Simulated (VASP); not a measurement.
# CuI (F-43m) in VASP: further runs

The runs below take CuI through relaxation of cell and atoms, single point, with r2SCAN.

Everything below comes from runs of VASP 6.6.1. Logs are shortened: lines on timing, memory, paths and dates and some standing lists are left out, and cuts for length are marked.

**1. The cell of the first run**

It takes space group F-43m (No. 216, cubic). The conventional cell has a = 6.023 Å, b = 6.023 Å, c = 6.023 Å, α = 90.00°, β = 90.00°, γ = 90.00°. Cu (site symmetry -43m) has 4 I at 2.61 Å within 3.4 Å. Within 3.4 Å of I (site symmetry -43m) lie 4 Cu at 2.61 Å.

**2. Relaxation of cell and atoms, r2SCAN, target pressure 15 GPa, at which the enthalpy is minimised**

POSCAR

```
CuI
1.0
    0.0000000000      3.0116922592      3.0116922592
    3.0116922592      0.0000000000      3.0116922592
    3.0116922592      3.0116922592      0.0000000000
Cu I
1 1
Direct
    0.7500000000      0.7500000000      0.7500000000
    0.0000000000      0.0000000000      0.0000000000
```

INCAR.step1

```
SYSTEM = CuI
PREC = Accurate
ENCUT = 600
ISMEAR = 0
SIGMA = 0.01
LREAL = .FALSE.
LASPH = .TRUE.
NELM = 100
GGA = PE
ALGO = Normal
EDIFF = 1E-4
LWAVE = .TRUE.
LCHARG = .FALSE.
```

INCAR.step2

```
SYSTEM = CuI
PREC = Accurate
ENCUT = 600
EDIFF = 1E-7
ISMEAR = 0
SIGMA = 0.01
LREAL = .FALSE.
LASPH = .TRUE.
NELM = 100
ALGO = Normal
ISIF = 3
LWAVE = .FALSE.
LCHARG = .FALSE.
METAGGA = R2SCAN
LMIXTAU = .TRUE.
IBRION = 2
NSW = 100
EDIFFG = -0.002
PSTRESS = 150.0
ISTART = 1
```

KPOINTS

```
Automatic mesh
0
G
  6 6 6
  0 0 0
```

Potentials or basis: VASP PAW PBE potentials, release 64 (Cu, I).

Launch:

```sh
> cat potpaw_PBE.64/Cu/POTCAR potpaw_PBE.64/I/POTCAR > POTCAR
> cp INCAR.step1 INCAR
> mpirun -np 1 vasp_std > vasp.out
> cp INCAR.step2 INCAR
> mpirun -np 1 vasp_std > vasp.out
```

OUTCAR:

```text
SYSTEM = CuI
   PREC = Accurate
   ENCUT = 600
   EDIFF = 1E-7
   ISMEAR = 0
   LREAL = .FALSE.
   LASPH = .TRUE.
   NELM = 100
   ISIF = 3
   METAGGA = R2SCAN
   IBRION = 2
   NSW = 100
   EDIFFG = -0.002
   PSTRESS = 150.0
   ISTART = 1

 ion  position               nearest neighbor table
   1  0.750  0.750  0.750-   2 2.61   2 2.61   2 2.61   2 2.61
   2  0.000  0.000  0.000-   1 2.61   1 2.61   1 2.61   1 2.61

  LATTYP: Found a face centered cubic cell.
 ALAT       =     6.0233845184

  Lattice vectors:

 A1 = (   0.0000000000,   3.0116922592,   3.0116922592)
 A2 = (   3.0116922592,   0.0000000000,   3.0116922592)
 A3 = (   3.0116922592,   3.0116922592,   0.0000000000)

Analysis of symmetry for initial positions (statically):
=====================================================================
 Subroutine PRICEL returns:
 Original cell was already a primitive cell.

 Routine SETGRP: Setting up the symmetry group for a
 face centered cubic supercell.

 Subroutine GETGRP returns: Found 24 space group operations
 (whereof 24 operations were pure point group operations)
 out of a pool of 48 trial point group operations.

The static configuration has the point symmetry T_d .

Analysis of symmetry for dynamics (positions and initial velocities):
=====================================================================
 Subroutine PRICEL returns:
 Original cell was already a primitive cell.

 Routine SETGRP: Setting up the symmetry group for a
 face centered cubic supercell.

 Subroutine GETGRP returns: Found 24 space group operations
 (whereof 24 operations were pure point group operations)
 out of a pool of 48 trial point group operations.

The dynamic configuration has the point symmetry T_d .

 Subroutine INISYM returns: Found 24 space group operations
 (whereof 24 operations are pure point group operations),
 and found     1 'primitive' translations

----------------------------------------------------------------------------------------

                                     Primitive cell

  volume of cell :      54.6338

  direct lattice vectors                    reciprocal lattice vectors
     0.000000000  3.011692259  3.011692259    -0.166019619  0.166019619  0.166019619
     3.011692259  0.000000000  3.011692259     0.166019619 -0.166019619  0.166019619
     3.011692259  3.011692259  0.000000000     0.166019619  0.166019619 -0.166019619

  length of vectors
     4.259176039  4.259176039  4.259176039     0.287554414  0.287554414  0.287554414

  position of ions in fractional coordinates (direct lattice)
     0.750000000  0.750000000  0.750000000
     0.000000000  0.000000000  0.000000000

  ion indices of the primitive-cell ions
   primitive index   ion index
                 1           1
                 2           2

----------------------------------------------------------------------------------------

 KPOINTS: Automatic mesh

Automatic generation of k-mesh.
 Grid dimensions read from file:
 generate k-points for:    6    6    6

 Generating k-lattice:

  Cartesian coordinates                     Fractional coordinates (reciprocal lattice)
    -0.027669936  0.027669936  0.027669936     0.166666667  0.000000000  0.000000000
     0.027669936 -0.027669936  0.027669936     0.000000000  0.166666667  0.000000000
     0.027669936  0.027669936 -0.027669936     0.000000000  0.000000000  0.166666667

  Length of vectors
     0.047925736  0.047925736  0.047925736

  Shift w.r.t. Gamma in fractional coordinates (k-lattice)
     0.000000000  0.000000000  0.000000000

 Subroutine IBZKPT returns following result:
 ===========================================

 Found     16 irreducible k-points:

 Following reciprocal coordinates:
            Coordinates               Weight
  0.000000  0.000000  0.000000      1.000000
  0.166667  0.000000  0.000000      8.000000
  0.333333  0.000000  0.000000      8.000000
  0.500000  0.000000  0.000000      4.000000
  0.166667  0.166667  0.000000      6.000000
  0.333333  0.166667  0.000000     24.000000
[... 8 lines left out ...]
 -0.333333  0.333333  0.166667     24.000000
 -0.333333  0.500000  0.166667     12.000000
   k-points           NKPTS =     16   k-points in BZ     NKDIM =     16   number of bands    NBANDS=     13
   number of dos      NEDOS =    301   number of ions     NIONS =      2
   total plane-waves  NPLWV =  46656
   dimension x,y,z NGX =    36 NGY =   36 NGZ =   36
   dimension x,y,z NGXF=    72 NGYF=   72 NGZF=   72
   ions per type =               1   1
   NGX,Y,Z   is equivalent  to a cutoff of  14.05, 14.05, 14.05 a.u.
   NGXF,Y,Z  is equivalent  to a cutoff of  28.10, 28.10, 28.10 a.u.
 SYSTEM =  CuI
   PREC   = accura    normal or accurate (medium, high low for compatibility)
   ISTART =      1    job   : 0-new  1-cont  2-samecut
   ICHARG =      0    charge: 1-file 2-atom 10-const
   ISPIN  =      1    spin polarized calculation?
   LNONCOLLINEAR =      F non collinear calculations
   LSORBIT =      F    spin-orbit coupling
   LASPH  =      T    aspherical Exc in radial PAW
   ENCUT  =  600.0 eV  44.10 Ry    6.64 a.u.   8.51  8.51  8.51*2*pi/ulx,y,z
   NELM   =    100;   NELMIN=  2; NELMDL=  0     # of ELM steps
   EDIFF  = 0.1E-06   stopping-criterion for ELM
   LREAL  =      F    real-space projection
   EDIFFG = -.2E-02   stopping-criterion for IOM
   NSW    =    100    number of steps for IOM
   IBRION =      2    ionic relax: 0-MD 1-quasi-New 2-CG
   NFREE  =      1    steps in history (QN), initial steepest desc. (CG)
   ISIF   =      3    stress and relaxation
   ISYM   =      2    0-nonsym 1-usesym 2-fastsym
   POTIM  = 0.5000    time-step for ionic-motion
   TEBEG  =    0.0;   TEEND  =   0.0 temperature during run
   PSTRESS=  150.0 pullay stress
   NELECT =      18.0000    total number of electrons
   NUPDOWN=      -1.0000    fix difference up-down
   EMIN   =  10.00;   EMAX   =-10.00  energy-range for DOS
   EFERMI =   0.00;   METHOD = LEGACY
   ISMEAR =     0;   SIGMA  =   0.01  broadening in eV -4-tet -1-fermi 0-gaus
   EFERMI_NEDOS =   21; number of points for ismear=-14 and -15
   IALGO  =     38    algorithm
   IMIX   =      4    mixing-type and parameters
     AMIX     =   0.40;   BMIX     =  1.00
     AMIX_MAG =   1.60;   BMIX_MAG =  1.00
  volume/ion in A,a.u.               =      27.32       184.34
  Fermi-wavevector in a.u.,A,eV,Ry     =   1.130694  2.136702 17.394625  1.278469
  Thomas-Fermi vector in A             =   2.267391
   LORBIT       =      0    0 simple, 1 ext, 2 COOP (PROOUT), +10 PAW based schemes
   METAGGA = R2SCAN    functional components
   LHFCALC =     F    Hartree Fock is set to
   AEXX    =    0.0000 exact exchange contribution
   IVDW    =     0    specifies the selected vdW correction
   LEPSILON=     F    determine dielectric tensor
   LRPA    =     F    only Hartree local field effects (RPA)
 conjugate gradient relaxation of ions
 non-spin polarized calculation
 Gauss-broadening in eV      SIGMA  =   0.01
  energy-cutoff  :      600.00
  volume of cell :       54.63
 maximum number of plane-waves:      1853
 NGX is ok and might be reduce to    36

--------------------------------------- Ionic step        1  -------------------------------------------

 number of electron      17.9999999 magnetization

 Free energy of the ion-electron system (eV)
  ---------------------------------------------------
  ext. energy  EPLUGINS =         0.00000000
  ---------------------------------------------------
  free energy    TOTEN  =       -35.79512889 eV

  energy without entropy =      -35.79512889  energy(sigma->0) =      -35.79512889

 E-fermi :   4.5575     XC(G=0):  -9.5463

 val. band max:        4.4746533101   @ k =   0.0000   0.0000   0.0000
 cond. band min:       6.1471032513   @ k =   0.0000   0.0000   0.0000
 fundamental gap:      1.6724499412
 Fermi energy:         4.5575268768

 k-point     1 :       0.0000    0.0000    0.0000
  band No.  band energies     occupation
      1     -10.1572      2.00000
      2       0.5841      2.00000
      3       0.5841      2.00000
      4       0.5841      2.00000
      5       2.5572      2.00000
      6       2.5572      2.00000
      7       4.4746      2.00000
      8       4.4747      2.00000
      9       4.4747      2.00000
     10       6.1471      0.00000
     11       9.6949      0.00000
     12       9.6949      0.00000
     13       9.6949      0.00000
[... 273 lines left out ...]
  enthalpy is  TOTEN    =       -30.6801664315 eV   P V=        5.1149624575

--------------------------------------- Ionic step        2  -------------------------------------------

 number of electron      18.0000003 magnetization

 E-fermi :  10.1403     XC(G=0): -11.6552

 val. band max:       10.0497287062   @ k =   0.0000   0.0000   0.0000
 cond. band min:      11.9445779353   @ k =   0.5000   0.5000   0.0000
 fundamental gap:      1.8948492291
 Fermi energy:        10.1403216359

 k-point     1 :       0.0000    0.0000    0.0000
  band No.  band energies     occupation
      1      -7.6826      2.00000
      2       3.5145      2.00000
      3       3.5145      2.00000
      4       3.5145      2.00000
      5       5.5940      2.00000
      6       5.5940      2.00000
      7      10.0497      2.00000
      8      10.0497      2.00000
      9      10.0497      2.00000
     10      13.2600      0.00000
     11      14.4849      0.00000
     12      14.4849      0.00000
     13      14.4849      0.00000
[... 463 lines left out ...]
  enthalpy is  TOTEN    =       -31.2413038919 eV   P V=        4.1709064769

--------------------------------------- Ionic step        8  -------------------------------------------

 number of electron      17.9999999 magnetization

 Free energy of the ion-electron system (eV)
  ---------------------------------------------------
  ext. energy  EPLUGINS =         0.00000000
  ---------------------------------------------------
  free energy    TOTEN  =       -35.41147377 eV

  energy without entropy =      -35.41147377  energy(sigma->0) =      -35.41147377

 E-fermi :   7.1096     XC(G=0): -10.5990

 val. band max:        7.0288793797   @ k =   0.0000   0.0000   0.0000
 cond. band min:       9.4208322076   @ k =   0.0000   0.0000   0.0000
 fundamental gap:      2.3919528279
 Fermi energy:         7.1095687022

 k-point     1 :       0.0000    0.0000    0.0000
  band No.  band energies     occupation
      1      -8.9600      2.00000
      2       1.9888      2.00000
      3       1.9888      2.00000
      4       1.9888      2.00000
      5       4.0209      2.00000
      6       4.0209      2.00000
      7       7.0289      2.00000
      8       7.0289      2.00000
      9       7.0289      2.00000
     10       9.4208      0.00000
     11      11.9242      0.00000
     12      11.9242      0.00000
     13      11.9242      0.00000
[... 267 lines left out ...]
  FREE ENERGIE OF THE ION-ELECTRON SYSTEM (eV)
  ---------------------------------------------------
  free  energy   TOTEN  =       -35.4114737650 eV

  energy  without entropy=      -35.4114737650  energy(sigma->0) =      -35.41147377

  enthalpy is  TOTEN    =       -31.2413033739 eV   P V=        4.1701703911

 reached required accuracy - stopping structural energy minimisation
```

Run time: 8.1 min. Hardware: 1 thread of Intel Xeon 8481C, shared host; peak memory 0.24 GiB.

Results:

```yaml
Free_energy: -35.4115 eV
Relaxed_volume: 22.27 Å³/atom
Relaxed_cell: a = 3.979 Å, b = 3.979 Å, c = 3.979 Å, α = 60.00°, β = 60.00°, γ = 60.00°
Space_group_after_relaxing_to_0.1_Å: F-43m (No. 216)
Energy_change_on_relaxing_the_run_minimises_the_enthalpy: +191.8 meV/atom
Ionic_steps: 8
Pressure_after_relaxing: 15.0 GPa
Band_gap_on_the_k_mesh: 2.39 eV
```

The path:
```tsv
step	energy change (eV)	largest force (eV/Å)	pressure (GPa)	volume (Å³)
1	0.0000	0.0000	-0.01	54.63
2	1.7664	0.0000	47.18	36.79
3	0.3535	0.0000	14.17	44.87
4	0.3773	0.0000	14.83	44.61
5	0.3949	0.0000	15.29	44.42
6	0.3725	0.0000	14.69	44.66
7	0.3829	0.0000	14.98	44.55
8	0.3837	0.0000	14.99	44.54
```

Final structure:
```
Cu I
1.0
     0.00000    2.81351    2.81351
     2.81351    0.00000    2.81351
     2.81351    2.81351    0.00000
Cu I
1 1
Direct
  0.75000 0.75000 0.75000
  0.00000 0.00000 0.00000
```

Levels at points of the mesh, in eV from the valence-band top:
| k point | band 7 | band 8 | band 9 | band 10 | band 11 | band 12 |
| --- | --- | --- | --- | --- | --- | --- |
| (0.00, 0.00, 0.00) | 0.00 | 0.00 | 0.00 | 2.39 | 4.90 | 4.90 |
| (0.50, 0.00, 0.00) | -2.91 | -1.16 | -1.16 | 2.73 | 5.51 | 5.51 |
| (0.50, 0.50, 0.00) | -2.87 | -2.49 | -2.49 | 2.45 | 2.91 | 11.64 |

Caveat: the cell is relaxed towards a set pressure, so the run minimises the enthalpy, not the energy; the volume moved by over 15 % at a fixed basis, so the end points are rough; the PAW data sets were made with another functional, which shifts forces and pressure a little; spin-orbit coupling is left out, which moves the levels of the heavy elements. A k mesh can miss the band edges.

**3. Relaxation of cell and atoms, r2SCAN, target pressure 10 GPa, at which the enthalpy is minimised**

POSCAR is that of step 2.

INCAR.step1

```
SYSTEM = CuI
PREC = Accurate ; ENCUT = 600
ISMEAR = 0 ; SIGMA = 0.01
LREAL = .FALSE. ; LASPH = .TRUE.
NELM = 60 ; GGA = PE
ALGO = Normal ; EDIFF = 1E-4
LWAVE = .TRUE. ; LCHARG = .FALSE.
```

INCAR.step2

```
SYSTEM = CuI
PREC = Accurate ; ENCUT = 600
EDIFF = 1E-6 ; ISMEAR = 0
SIGMA = 0.01 ; LREAL = .FALSE.
LASPH = .TRUE. ; NELM = 60
ALGO = Normal ; ISIF = 3
LWAVE = .FALSE. ; LCHARG = .FALSE.
METAGGA = R2SCAN ; LMIXTAU = .TRUE.
IBRION = 2 ; NSW = 100
EDIFFG = -0.002 ; PSTRESS = 100.0
ISTART = 1
```

KPOINTS is that of step 2.

Potentials or basis: VASP PAW PBE potentials, release 64 (Cu, I).

Launch:

```sh
> cat potpaw_PBE.64/Cu/POTCAR potpaw_PBE.64/I/POTCAR > POTCAR
> cp INCAR.step1 INCAR
> mpirun -np 1 vasp_std > vasp.out
> cp INCAR.step2 INCAR
> mpirun -np 1 vasp_std > vasp.out
```

Wall time 4.2 min (1 thread of Intel Xeon 8481C, shared host); peak memory 0.23 GiB.

The run converged. Its results:

```yaml
Free_energy: -35.5864 eV
Relaxed_volume: 23.40 Å³/atom
Relaxed_cell: a = 4.045 Å, b = 4.045 Å, c = 4.045 Å, α = 60.00°, β = 60.00°, γ = 60.00°
Space_group_after_relaxing_to_0.1_Å: F-43m (No. 216)
Energy_change_on_relaxing_the_run_minimises_the_enthalpy: +104.4 meV/atom
Ionic_steps: 7
Pressure_after_relaxing: 10.0 GPa
Band_gap_on_the_k_mesh: 2.20 eV
```

Step by step:
```tsv
step	energy change (eV)	largest force (eV/Å)	pressure (GPa)	volume (Å³)
1	0.0000	0.0000	-0.06	54.63
2	0.6553	0.0000	21.70	42.16
3	0.2014	0.0000	9.84	46.92
4	0.2104	0.0000	10.08	46.77
5	0.2056	0.0000	9.92	46.85
6	0.2080	0.0000	9.97	46.81
7	0.2087	0.0000	10.00	46.80
```

Final structure:
```yaml
crystal:
  lattice:
    - [0.00000, 2.86029, 2.86029]
    - [2.86029, 0.00000, 2.86029]
    - [2.86029, 2.86029, 0.00000]
  atoms:
    - { symbol: Cu, position: [0.75000, 0.75000, 0.75000] }
    - { symbol: I, position: [0.00000, 0.00000, 0.00000] }
```

Levels at points of the mesh, in eV from the valence-band top:
```tsv
k point	band 7	band 8	band 9	band 10	band 11	band 12
(0.00, 0.00, 0.00)	0.00	0.00	0.00	2.20	4.99	4.99
(0.50, 0.00, 0.00)	-2.61	-1.05	-1.05	2.69	5.58	5.58
(0.50, 0.50, 0.00)	-2.58	-2.23	-2.23	2.57	3.00	11.27
```

Caveat: the cell is relaxed towards a set pressure, so the run minimises the enthalpy, not the energy; the PAW data sets were made with another functional, which shifts forces and pressure a little; spin-orbit coupling is left out, which moves the levels of the heavy elements.

**4. Single point, r2SCAN**

This run uses another cell than the first one, of 23.44 Å³/atom.

POSCAR

```
CuI
1.0
    0.0000000000      2.8618200513      2.8618200513
    2.8618200513      0.0000000000      2.8618200513
    2.8618200513      2.8618200513      0.0000000000
Cu I
1 1
Direct
    0.7500000000      0.7500000000      0.7500000000
    0.0000000000      0.0000000000      0.0000000000
```

INCAR.step1

```
SYSTEM = CuI
PREC = Accurate
ENCUT = 520
ISMEAR = 0
SIGMA = 0.01
LREAL = .False.
LASPH = .True.
NELM = 100
NBANDS = 16
GGA = PE
ALGO = Normal
EDIFF = 1E-4
LWAVE = .True.
LCHARG = .False.
```

INCAR.step2

```
SYSTEM = CuI
PREC = Accurate
ENCUT = 520
EDIFF = 1E-6
ISMEAR = 0
SIGMA = 0.01
LREAL = .False.
LASPH = .True.
NELM = 100
ALGO = Normal
ISIF = 2
LWAVE = .False.
LCHARG = .True.
METAGGA = R2SCAN
LMIXTAU = .True.
LELF = .True.
LVHAR = .True.
NBANDS = 16
ISTART = 1
```

KPOINTS

```
Automatic mesh
0
Gamma
  6 6 6
  0 0 0
```

Launch:

```sh
> cat potpaw_PBE.64/Cu/POTCAR potpaw_PBE.64/I/POTCAR > POTCAR
> cp INCAR.step1 INCAR
> mpirun -np 1 vasp_std > vasp.out
> cp INCAR.step2 INCAR
> mpirun -np 1 vasp_std > vasp.out
```

Wall time 65 s (1 thread of Intel Xeon 8481C, shared host); peak memory 0.17 GiB.

It converged, with:

| Property | Result |
| --- | --- |
| Free energy | -35.5870 eV |
| Pressure | 9.9 GPa |
| Band gap on the k mesh | 2.19 eV |

Levels at points of the mesh, in eV from the valence-band top:
```
           k point  band 5  band 6  band 7  band 8  band 9  band 10  band 11  band 12  band 13  band 14
(0.00, 0.00, 0.00)   -2.70   -2.70    0.00    0.00    0.00     2.19     4.99     4.99     4.99     8.92
(0.50, 0.00, 0.00)   -2.66   -2.66   -2.60   -1.04   -1.04     2.69     5.58     5.58     7.90    10.66
(0.50, 0.50, 0.00)   -2.77   -2.58   -2.57   -2.23   -2.23     2.57     3.00    11.24    11.35    11.35
```

Caveat: the cell stands under pressure; the PAW data sets were made with another functional, which shifts forces and pressure a little; spin-orbit coupling is left out, which moves the levels of the heavy elements. A k mesh can miss the band edges.

**5. Summary**

| task | cell | cutoff (eV) | gap on the mesh (eV) | pressure (GPa) |
| --- | --- | --- | --- | --- |
| relaxation of cell and atoms | relaxed to 15 GPa from a = 4.259 Å, angles 60.0°, 2 atoms | 600 | 2.39 | 15.0 |
| relaxation of cell and atoms | relaxed to 10 GPa from a = 4.259 Å, angles 60.0°, 2 atoms | 600 | 2.20 | 10.0 |
| single point | a = 4.047 Å, angles 60.0°, 2 atoms | 520 | 2.19 | 9.9 |

Alike in all rows: level r2SCAN; potentials or basis VASP PAW PBE potentials, release 64 (Cu, I); no spin polarisation; k mesh 6 × 6 × 6; smearing gaussian 0.01 eV.

Caveats: the PAW data sets were made with another functional, which shifts forces and pressure a little; spin-orbit coupling is left out, which moves the levels of the heavy elements; the cell is relaxed towards a set pressure, so the run minimises the enthalpy, not the energy (at least some runs); the volume moved by over 15 % at a fixed basis, so the end points are rough (at least some runs); the cell stands under pressure (at least some runs).

Absolute energies hang on the potentials; compare differences alone.
